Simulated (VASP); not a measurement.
# AlFe (Pm-3m) in VASP: settings compared, part 2 of 2

VASP 6.6.1. Earlier steps stand in the parts before.

## 5. Relaxation of cell and atoms, PBEsol

This run uses another cell than the first one, of 12.63 Å³/atom.

Contents of INCAR:

```
ALGO = Normal
EDIFF = 1E-7
EDIFFG = -0.01
ENCUT = 600
GGA = PS
GGA_COMPAT = False
IBRION = 2
ISIF = 3
ISMEAR = -1
LASPH = True
LCHARG = False
LREAL = False
LWAVE = False
NELM = 120
NELMIN = 4
NSW = 60
PREC = Accurate
SIGMA = 0.1
```

Contents of KPOINTS:

```
k-points
0
Gamma
  6 6 6
```

Contents of POSCAR:

```
AlFe
1.0
    2.9338220000      0.0000000000      0.0000000000
    0.0000000000      2.9338220000      0.0000000000
    0.0000000000      0.0000000000      2.9338220000
Al Fe
1 1
Direct
    0.0000000000      0.0000000000      0.0000000000
    0.5000000000      0.5000000000      0.5000000000
```

On the command line:

```
$ cat potpaw_PBE.64/Al/POTCAR potpaw_PBE.64/Fe/POTCAR > POTCAR
$ mpirun -np 1 vasp_std > vasp.out
```

It took 20 s on 1 thread of AMD EPYC 7R43 (Zen 3), shared host; peak memory 0.11 GiB.

The run converged. Its results:

```
Free energy                           : -13.7555 eV
Relaxed volume                        : 11.48 Å³/atom
Relaxed cell                          : a = 2.843 Å, b = 2.843 Å, c = 2.843 Å, α = 90.00°, β = 90.00°, γ = 90.00°
Space group after relaxing (to 0.1 Å) : Pm-3m (No. 221)
Energy gained by relaxing             : 58.4 meV/atom
Ionic steps                           : 5
Pressure after relaxing               : -0.1 GPa
Band gap on the k mesh                : zero (an odd number of electrons rules out a gap without spin polarisation)
```

The path:
| step | energy change (eV) | largest force (eV/Å) | pressure (GPa) | volume (Å³) |
| --- | --- | --- | --- | --- |
| 1 | 0.0000 | 0.0000 | -14.98 | 25.25 |
| 2 | -0.0217 | 0.0000 | 18.42 | 21.18 |
| 3 | -0.1168 | 0.0000 | -0.20 | 22.98 |
| 4 | -0.1168 | 0.0000 | 0.15 | 22.94 |
| 5 | -0.1168 | 0.0000 | -0.12 | 22.97 |

Final structure:
```cif
data_structure
_symmetry_space_group_name_H-M 'P 1'
_symmetry_Int_Tables_number 1
_cell_length_a 2.8426
_cell_length_b 2.8426
_cell_length_c 2.8426
_cell_angle_alpha 90.000
_cell_angle_beta 90.000
_cell_angle_gamma 90.000
_cell_volume 22.97
loop_
_atom_site_label
_atom_site_type_symbol
_atom_site_fract_x
_atom_site_fract_y
_atom_site_fract_z
_atom_site_occupancy
Al1 Al 0.00000 0.00000 0.00000 1
Fe1 Fe 0.50000 0.50000 0.50000 1
```

Levels at points of the mesh, in eV from the Fermi level:
```csv
k point,band 3,band 4,band 5,band 6,band 7,band 8
"(0.00, 0.00, 0.00)",-2.33,0.18,0.18,0.18,6.69,6.69
"(0.50, 0.00, 0.00)",-1.64,-0.87,-0.87,0.31,1.33,8.87
"(0.50, 0.50, 0.00)",-2.02,-2.02,-0.62,-0.62,0.88,3.67
"(0.50, 0.50, 0.50)",-3.41,0.92,0.92,3.15,3.15,3.15
```

Caveat: the PAW data sets were made with another functional, which shifts forces and pressure a little; the run has no spin polarisation. Spin polarisation is off, so any magnetic state and its effect on volume and gap are missing.

## 6. Relaxation of cell and atoms, RPBE

This run uses another cell than the first one, of 12.63 Å³/atom.

Contents of INCAR:

```
SYSTEM = AlFe
PREC = Accurate
ENCUT = 600
EDIFF = 1E-7
ISMEAR = -1
SIGMA = 0.1
LREAL = .False.
LASPH = .True.
NELM = 120
ALGO = Normal
ISIF = 3
LWAVE = .False.
LCHARG = .False.
GGA = RP
IBRION = 2
NSW = 60
EDIFFG = -0.01
GGA_COMPAT = .False.
NELMIN = 4
```

Contents of KPOINTS:

```
Automatic mesh
0
Gamma
  9 9 9
  0 0 0
```

POSCAR is that of step 5.

Potentials or basis: VASP PAW PBE potentials, release 64 (Al, Fe).

On the command line:

```
$ cat potpaw_PBE.64/Al/POTCAR potpaw_PBE.64/Fe/POTCAR > POTCAR
$ mpirun -np 1 vasp_std > vasp.out
```

It took 21 s on 1 thread of AMD EPYC 7R43 (Zen 3), shared host; peak memory 0.11 GiB.

It converged, with:

- Free energy: -11.8616 eV
- Relaxed volume: 12.08 Å³/atom
- Relaxed cell: a = 2.891 Å, b = 2.891 Å, c = 2.891 Å, α = 90.00°, β = 90.00°, γ = 90.00°
- Space group after relaxing (to 0.1 Å): Pm-3m (No. 221)
- Energy gained by relaxing: 12.2 meV/atom
- Ionic steps: 3
- Pressure after relaxing: 0.0 GPa
- Band gap on the k mesh: zero (an odd number of electrons rules out a gap without spin polarisation)

Step by step:
```csv
step,energy change (eV),largest force (eV/Å),pressure (GPa),volume (Å³)
1,0.0000,0.0000,-6.81,25.25
2,-0.0090,0.0000,6.21,23.34
3,-0.0243,0.0000,-0.02,24.16
```

Final structure:
```xyz
2
Lattice="2.8908 0.0000 0.0000 0.0000 2.8908 0.0000 0.0000 0.0000 2.8908" Properties=species:S:1:pos:R:3 pbc="T T T"
Al    0.0000    0.0000    0.0000
Fe    1.4454    1.4454    1.4454
```

Levels at points of the mesh, in eV from the Fermi level:
```csv
k point,band 2,band 3,band 4,band 5,band 6,band 7,band 8,band 9
"(0.00, 0.00, 0.00)",-2.14,-2.14,0.14,0.14,0.14,6.41,6.41,6.41
```

Caveat: the PAW data sets were made with another functional, which shifts forces and pressure a little; the run has no spin polarisation. Spin polarisation is off, so any magnetic state and its effect on volume and gap are missing.

## 7. Relaxation of cell and atoms, PBEsol+U

This run uses another cell than the first one, of 12.63 Å³/atom.

Contents of INCAR:

```
SYSTEM = AlFe
  ALGO = Normal
  EDIFF = 1E-7
  EDIFFG = -0.01
  ENCUT = 600
  GGA = PS
  GGA_COMPAT = .FALSE.
  IBRION = 2
  ISIF = 3
  ISMEAR = -1
  LASPH = .TRUE.
  LCHARG = .FALSE.
  LDAU = .TRUE.
  LDAUJ = 0 0
  LDAUL = -1 2
  LDAUPRINT = 1
  LDAUTYPE = 2
  LDAUU = 0 6
  LMAXMIX = 4
  LREAL = .FALSE.
  LWAVE = .FALSE.
  NELM = 200
  NELMIN = 4
  NSW = 60
  PREC = Accurate
  SIGMA = 0.1
```

Contents of KPOINTS:

```
Automatic mesh
0
Gamma
  6 6 6
  0.5 0.5 0.5
```

POSCAR is that of step 6.

On the command line:

```
$ cat potpaw_PBE.64/Al/POTCAR potpaw_PBE.64/Fe/POTCAR > POTCAR
$ mpirun -np 1 vasp_std > vasp.out
```

It took 13 s on 1 thread of AMD EPYC 7R43 (Zen 3), shared host; peak memory 0.11 GiB.

The run converged. Its results:

* Free energy: -7.7933 eV
* Relaxed volume: 11.43 Å³/atom
* Relaxed cell: a = 2.838 Å, b = 2.838 Å, c = 2.838 Å, α = 90.00°, β = 90.00°, γ = 90.00°
* Space group after relaxing (to 0.1 Å): Pm-3m (No. 221)
* Energy gained by relaxing: 56.3 meV/atom
* Ionic steps: 3
* Pressure after relaxing: 0.0 GPa
* Band gap on the k mesh: zero (an odd number of electrons rules out a gap without spin polarisation)

The path:
```csv
step,energy change (eV),largest force (eV/Å),pressure (GPa),volume (Å³)
1,0.0000,0.0000,-13.88,25.25
2,-0.0649,0.0000,11.49,21.46
3,-0.1126,0.0000,-0.01,22.86
```

Final structure:
```
CELL_PARAMETERS angstrom
2.83790 0.00000 0.00000
0.00000 2.83790 0.00000
0.00000 0.00000 2.83790
ATOMIC_POSITIONS crystal
Al 0.00000 0.00000 0.00000
Fe 0.50000 0.50000 0.50000
```

Levels at points of the mesh, in eV from the Fermi level:
```csv
k point,band 2,band 3,band 4,band 5,band 6,band 7,band 8,band 9
"(0.08, 0.08, 0.08)",-1.29,-1.29,-1.24,-1.03,-1.03,6.30,6.30,6.82
```

Eigenvalues of the final occupation matrices:
```tsv
site	spin	trace	eigenvalues
site 2 d	1	3.37	0.39 0.39 0.87 0.87 0.87
site 2 d	2	3.37	0.39 0.39 0.87 0.87 0.87
```

Caveat: the PAW data sets were made with another functional, which shifts forces and pressure a little; the run has no spin polarisation; U without spin polarisation on a metal has little footing; the U is typed as a test and isn't derived for this compound. Spin polarisation is off, so any magnetic state and its effect on volume and gap are missing.

## 8. The runs side by side

```tsv
task	level	U	cell	k mesh	gap on the mesh (eV)	pressure (GPa)	relaxed volume (Å³/atom)
single point	PBEsol	-	a = 2.841 Å, 2 atoms	6 × 6 × 6	none	0.1	-
single point	RPBE	-	a = 2.892 Å, 2 atoms	9 × 9 × 9	none	-0.2	-
single point	PBEsol+U	Fe d U = 6.0 eV	a = 2.856 Å, 2 atoms	6 × 6 × 6, shifted	none	-3.1	-
relaxation of cell and atoms	PBEsol	-	relaxed from a = 2.934 Å, 2 atoms	6 × 6 × 6	none	-0.1	11.48
relaxation of cell and atoms	RPBE	-	relaxed from a = 2.934 Å, 2 atoms	9 × 9 × 9	none	0.0	12.08
relaxation of cell and atoms	PBEsol+U	Fe d U = 6.0 eV	relaxed from a = 2.934 Å, 2 atoms	6 × 6 × 6, shifted	none	0.0	11.43
```

Alike in all rows: potentials or basis VASP PAW PBE potentials, release 64 (Al, Fe); no spin polarisation; cutoff (eV) 600; smearing fermi-dirac 0.1 eV.

Caveats: some runs use coarse meshes; the PAW data sets were made with another functional, which shifts forces and pressure a little; the run has no spin polarisation; U without spin polarisation on a metal has little footing (at least some runs); the U is typed as a test and isn't derived for this compound (at least some runs).

Absolute energies hang on the potentials; compare differences alone.
